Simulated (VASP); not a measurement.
# Ti (P6_3/mmc) in VASP: single point with PBE

Aim: the single point of Ti with PBE.

All numbers are computed with VASP 6.6.1; they aren't measurements. Logs are shortened: lines on timing, memory, paths and dates and some standing lists are left out, and cuts for length are marked.

### Step 1. The cell of the first run

Symmetry: P6_3/mmc, No. 194, hexagonal system. Conventional cell: a = 2.758 Å, b = 2.758 Å, c = 4.920 Å, α = 90.00°, β = 90.00°, γ = 120.00°. Within 3.6 Å of Ti (site symmetry -6m2) lie 12 Ti at 2.76 to 2.93 Å.

### Step 2. Single point, PBE

File INCAR:

```
SYSTEM = Ti
PREC     = Accurate       ! precision mode
ENCUT    = 550            ! plane-wave cutoff, eV
EDIFF    = 1E-6           ! SCF threshold, eV
ISMEAR   = 0              ! smearing method
SIGMA    = 0.1            ! smearing width, eV
LREAL    = .False.        ! projectors in reciprocal space
LASPH    = .True.         ! aspherical terms in the spheres
NELM     = 300            ! most SCF steps
ALGO     = All            ! electronic algorithm
ISIF     = 2              ! what is computed and relaxed
LWAVE    = .False.        ! write WAVECAR
LCHARG   = .False.        ! write CHGCAR
GGA      = PE             ! functional
NBANDS   = 58             ! bands
GGA_COMPAT= .False.      
ISEARCH  = 1            
KPAR     = 4
```

File KPOINTS:

```
regular mesh
0
Gamma
  9 9 7
  0 0 0
```

File POSCAR:

```
Ti
1.0
    5.5167009178      0.0000000000      0.0000000000
   -2.7583504589      4.7776031399      0.0000000000
    0.0000000000      0.0000000000      4.9196074070
Ti
8
Direct
    0.1666666667      0.3333333333      0.2500000000
    0.6666666667      0.3333333333      0.2500000000
    0.1666666667      0.8333333333      0.2500000000
    0.6666666667      0.8333333333      0.2500000000
    0.8333333333      0.1666666667      0.7500000000
    0.3333333333      0.1666666667      0.7500000000
    0.8333333333      0.6666666667      0.7500000000
    0.3333333333      0.6666666667      0.7500000000
```

Potentials or basis: VASP PAW PBE potentials, release 64 (Ti_sv).

Launch:

```bash
cat potpaw_PBE.64/Ti_sv/POTCAR > POTCAR
mpirun -np 4 vasp_std > vasp.out
```

OUTCAR:

```text
SYSTEM = Ti
   PREC = Accurate
   ENCUT = 550
   EDIFF = 1E-6
   ISMEAR = 0
   LREAL = .False.
   LASPH = .True.
   NELM = 300
   ISIF = 2
   GGA = PE

 ion  position               nearest neighbor table
   1  0.167  0.333  0.250-   2 2.76   2 2.76   4 2.76   3 2.76   3 2.76   4 2.76
   2  0.667  0.333  0.250-   1 2.76   1 2.76   4 2.76   4 2.76   3 2.76   3 2.76
   3  0.167  0.833  0.250-   4 2.76   4 2.76   1 2.76   1 2.76   2 2.76   2 2.76
   4  0.667  0.833  0.250-   3 2.76   3 2.76   1 2.76   2 2.76   2 2.76   1 2.76
   5  0.833  0.167  0.750-   6 2.76   6 2.76   8 2.76   7 2.76   7 2.76   8 2.76
   6  0.333  0.167  0.750-   5 2.76   5 2.76   8 2.76   8 2.76   7 2.76   7 2.76
   7  0.833  0.667  0.750-   8 2.76   8 2.76   5 2.76   5 2.76   6 2.76   6 2.76
   8  0.333  0.667  0.750-   7 2.76   7 2.76   5 2.76   6 2.76   6 2.76   5 2.76

  LATTYP: Found a hexagonal cell.
 ALAT       =     5.5167009178
 C/A-ratio  =     0.8917661987

  Lattice vectors:

 A1 = (   5.5167009178,   0.0000000000,   0.0000000000)
 A2 = (  -2.7583504589,   4.7776031399,   0.0000000000)
 A3 = (   0.0000000000,   0.0000000000,   4.9196074070)

Analysis of symmetry for initial positions (statically):
=====================================================================
 Subroutine PRICEL returns following result:

  LATTYP: Found a hexagonal cell.
 ALAT       =     2.7583504589
 C/A-ratio  =     1.7835323975

  Lattice vectors:

 A1 = (   2.7583504589,   0.0000000000,   0.0000000000)
 A2 = (  -1.3791752294,   2.3888015700,   0.0000000000)
 A3 = (   0.0000000000,   0.0000000000,   4.9196074070)

   4 primitive cells build up your supercell.

 Routine SETGRP: Setting up the symmetry group for a
 hexagonal supercell.

 Subroutine GETGRP returns: Found 24 space group operations
 (whereof 12 operations were pure point group operations)
 out of a pool of 24 trial point group operations.

The static configuration has the point symmetry D_3d.
 The point group associated with its full space group is D_6h.

Analysis of symmetry for dynamics (positions and initial velocities):
=====================================================================
 Subroutine PRICEL returns following result:

  LATTYP: Found a hexagonal cell.
 ALAT       =     2.7583504589
 C/A-ratio  =     1.7835323975

  Lattice vectors:

 A1 = (   2.7583504589,   0.0000000000,   0.0000000000)
 A2 = (  -1.3791752294,   2.3888015700,   0.0000000000)
 A3 = (   0.0000000000,   0.0000000000,   4.9196074070)

   4 primitive cells build up your supercell.

 Routine SETGRP: Setting up the symmetry group for a
 hexagonal supercell.

 Subroutine GETGRP returns: Found 24 space group operations
 (whereof 12 operations were pure point group operations)
 out of a pool of 24 trial point group operations.

The dynamic configuration has the point symmetry D_3d.
 The point group associated with its full space group is D_6h.

 Subroutine INISYM returns: Found 24 space group operations
 (whereof 12 operations are pure point group operations),
 and found     4 'primitive' translations

----------------------------------------------------------------------------------------

                                     Primitive cell

  volume of cell :      32.4160

  direct lattice vectors                    reciprocal lattice vectors
     2.758350459  0.000000000  0.000000000     0.362535513  0.209309976  0.000000000
    -1.379175229  2.388801570  0.000000000     0.000000000  0.418619953  0.000000000
     0.000000000  0.000000000  4.919607407     0.000000000  0.000000000  0.203268252

  length of vectors
     2.758350459  2.758350459  4.919607407     0.418619953  0.418619953  0.203268252

  position of ions in fractional coordinates (direct lattice)
     0.333333333  0.666666667  0.250000000
     0.666666667  0.333333333  0.750000000

  ion indices of the primitive-cell ions
   primitive index   ion index
                 1           1
                 2           6

----------------------------------------------------------------------------------------

 KPOINTS: regular mesh

Automatic generation of k-mesh.
 Grid dimensions read from file:
 generate k-points for:    9    9    7

 Generating k-lattice:

  Cartesian coordinates                     Fractional coordinates (reciprocal lattice)
     0.020140862  0.011628332  0.000000000     0.111111111 -0.000000000  0.000000000
     0.000000000  0.023256664  0.000000000     0.000000000  0.111111111  0.000000000
     0.000000000  0.000000000  0.029038322     0.000000000  0.000000000  0.142857143

  Length of vectors
     0.023256664  0.023256664  0.029038322

  Shift w.r.t. Gamma in fractional coordinates (k-lattice)
     0.000000000  0.000000000  0.000000000

 Subroutine IBZKPT returns following result:
 ===========================================

 Found     48 irreducible k-points:

 Following reciprocal coordinates:
            Coordinates               Weight
  0.000000  0.000000  0.000000      1.000000
  0.111111  0.000000  0.000000      6.000000
  0.222222 -0.000000  0.000000      6.000000
  0.333333  0.000000  0.000000      6.000000
  0.444444 -0.000000  0.000000      6.000000
  0.111111  0.111111  0.000000      6.000000
[... 16 lines left out ...]
  0.333333  0.222222  0.142857     24.000000
  0.333333  0.333333  0.142857      4.000000
 [... further k-points ...]
   k-points           NKPTS =     48   k-points in BZ     NKDIM =     48   number of bands    NBANDS=     58
   number of dos      NEDOS =    301   number of ions     NIONS =      8
   total plane-waves  NPLWV =  70560
   dimension x,y,z NGX =    42 NGY =   42 NGZ =   40
   dimension x,y,z NGXF=    84 NGYF=   84 NGZF=   80
   ions per type =               8
   NGX,Y,Z   is equivalent  to a cutoff of  12.66, 12.66, 13.52 a.u.
   NGXF,Y,Z  is equivalent  to a cutoff of  25.31, 25.31, 27.03 a.u.
 SYSTEM =  Ti
   PREC   = accura    normal or accurate (medium, high low for compatibility)
   ISTART =      0    job   : 0-new  1-cont  2-samecut
   ICHARG =      2    charge: 1-file 2-atom 10-const
   ISPIN  =      1    spin polarized calculation?
   LNONCOLLINEAR =      F non collinear calculations
   LSORBIT =      F    spin-orbit coupling
   LASPH  =      T    aspherical Exc in radial PAW
   ENCUT  =  550.0 eV  40.42 Ry    6.36 a.u.  10.55 10.55  9.41*2*pi/ulx,y,z
   NELM   =    300;   NELMIN=  2; NELMDL= -5     # of ELM steps
   EDIFF  = 0.1E-05   stopping-criterion for ELM
   LREAL  =      F    real-space projection
   EDIFFG = 0.1E-04   stopping-criterion for IOM
   NSW    =      0    number of steps for IOM
   IBRION =     -1    ionic relax: 0-MD 1-quasi-New 2-CG
   NFREE  =      0    steps in history (QN), initial steepest desc. (CG)
   ISIF   =      2    stress and relaxation
   ISYM   =      2    0-nonsym 1-usesym 2-fastsym
   POTIM  = 0.5000    time-step for ionic-motion
   TEBEG  =    0.0;   TEEND  =   0.0 temperature during run
   PSTRESS=    0.0 pullay stress
   NELECT =      96.0000    total number of electrons
   NUPDOWN=      -1.0000    fix difference up-down
   EMIN   =  10.00;   EMAX   =-10.00  energy-range for DOS
   EFERMI =   0.00;   METHOD = LEGACY
   ISMEAR =     0;   SIGMA  =   0.10  broadening in eV -4-tet -1-fermi 0-gaus
   EFERMI_NEDOS =   21; number of points for ismear=-14 and -15
   IALGO  =     58    algorithm
   IMIX   =      4    mixing-type and parameters
     AMIX     =   0.40;   BMIX     =  1.00
     AMIX_MAG =   1.60;   BMIX_MAG =  1.00
  volume/ion in A,a.u.               =      16.21       109.38
  Fermi-wavevector in a.u.,A,eV,Ry     =   1.481012  2.798707 29.842973  2.193397
  Thomas-Fermi vector in A             =   2.594975
   LORBIT       =      0    0 simple, 1 ext, 2 COOP (PROOUT), +10 PAW based schemes
   GGA     = PE    functional components
   LHFCALC =     F    Hartree Fock is set to
   AEXX    =    0.0000 exact exchange contribution
   IVDW    =     0    specifies the selected vdW correction
   LEPSILON=     F    determine dielectric tensor
   LRPA    =     F    only Hartree local field effects (RPA)
 non-spin polarized calculation
 Gauss-broadening in eV      SIGMA  =   0.10
  energy-cutoff  :      550.00
  volume of cell :      129.66
 maximum number of plane-waves:      3835
 NGX is ok and might be reduce to    42

 number of electron      96.0000018 magnetization

 Free energy of the ion-electron system (eV)
  ---------------------------------------------------
  ext. energy  EPLUGINS =         0.00000000
  ---------------------------------------------------
  free energy    TOTEN  =       -62.03659241 eV

  energy without entropy =      -61.99406585  energy(sigma->0) =      -62.01532913

 E-fermi :   9.0465     XC(G=0): -11.8181

 val. band max:        9.0469036821   @ k =   0.1111   0.1111   0.2857
 cond. band min:       9.0528561080   @ k =   0.4444  -0.0000   0.4286
 fundamental gap:      0.0059524259
 Fermi energy:         9.0465396017

 k-point     1 :       0.0000    0.0000    0.0000
  band No.  band energies     occupation
      1     -47.6179      2.00000
      2     -47.5048      2.00000
      3     -47.4306      2.00000
      4     -47.4306      2.00000
      5     -47.4306      2.00000
      6     -47.3945      2.00000
[... 50 lines left out ...]
     57      10.2269      0.00000
     58      10.3051      0.00000

 k-point     2 :       0.1111    0.0000    0.0000
  band No.  band energies     occupation
      1     -47.6127      2.00000
      2     -47.5012      2.00000
      3     -47.4374      2.00000
      4     -47.4307      2.00000
      5     -47.4307      2.00000
      6     -47.3968      2.00000
[... 50 lines left out ...]
     57      10.2077      0.00000
     58      10.2745      0.00000
[... 1279 lines left out ...]
     57      10.3577      0.00000
     58      10.5238      0.00000

 k-point    24 :       0.3333    0.3333    0.1429
  band No.  band energies     occupation
      1     -47.5029      2.00000
      2     -47.5029      2.00000
      3     -47.5029      2.00000
      4     -47.4350      2.00000
      5     -47.4350      2.00000
      6     -47.4350      2.00000
[... 50 lines left out ...]
     57      10.4867      0.00000
     58      10.6842      0.00000

 [... further k-points ...]

------------------------ aborting loop because EDIFF is reached ----------------------------------------

  FORCE on cell =-STRESS in cart. coord.  units (eV):
  Direction    XX          YY          ZZ          XY          YZ          ZX
  --------------------------------------------------------------------------------------
  -------------------------------------------------------------------------------------
  Total       10.3361357     10.3361357     -0.2607963      0.0000000     -0.0000000      0.0000000
  in kB      127.7170350    127.7170350     -3.2224938      0.0000000     -0.0000000      0.0000000
  external PRESSURE =      84.0705254 kB  Pullay stress =       0.0000000 kB

 VOLUME and BASIS-vectors are now :
 -----------------------------------------------------------------------------
  energy-cutoff  :      550.00
  volume of cell :      129.66
      direct lattice vectors                 reciprocal lattice vectors
     5.516700918  0.000000000  0.000000000     0.181267757  0.104654988  0.000000000
    -2.758350459  4.777603140  0.000000000     0.000000000  0.209309976  0.000000000
     0.000000000  0.000000000  4.919607407     0.000000000  0.000000000  0.203268252

 POSITION                                       TOTAL-FORCE (eV/Angst)
 -----------------------------------------------------------------------------------
      0.00000      1.59253      1.22990         0.000000      0.000000      0.000000
      2.75835      1.59253      1.22990         0.000000      0.000000      0.000000
     -1.37918      3.98134      1.22990        -0.000000      0.000000     -0.000000
      1.37918      3.98134      1.22990        -0.000000      0.000000      0.000000
      4.13753      0.79627      3.68971        -0.000000     -0.000000      0.000000
      1.37918      0.79627      3.68971         0.000000     -0.000000      0.000000
      2.75835      3.18507      3.68971        -0.000000     -0.000000     -0.000000
     -0.00000      3.18507      3.68971         0.000000     -0.000000     -0.000000
 -----------------------------------------------------------------------------------
    total drift:                               -0.000001      0.000000     -0.000000

  FREE ENERGIE OF THE ION-ELECTRON SYSTEM (eV)
  ---------------------------------------------------
  free  energy   TOTEN  =       -62.0365924150 eV

  energy  without entropy=      -61.9940625854  energy(sigma->0) =      -62.01532750
```

It took 3.1 min on 4 MPI ranks of Intel Xeon Platinum 8375C at 2.90GHz (Ice Lake), shared host; peak memory 0.74 GiB.

Results:

```
Free energy            : -62.0366 eV
Pressure               : 8.4 GPa
Band gap on the k mesh : zero (bands 48 and 49 overlap by 0.43 eV)
```

Levels at points of the mesh, in eV from the Fermi level:
```tsv
k point	band 45	band 46	band 47	band 48	band 49	band 50	band 51	band 52
(0.00, 0.00, 0.00)	-0.02	-0.02	-0.02	0.18	0.25	0.25	0.25	0.90
```

Caveat: the stress differs along the axes, from -0 to 13 GPa.
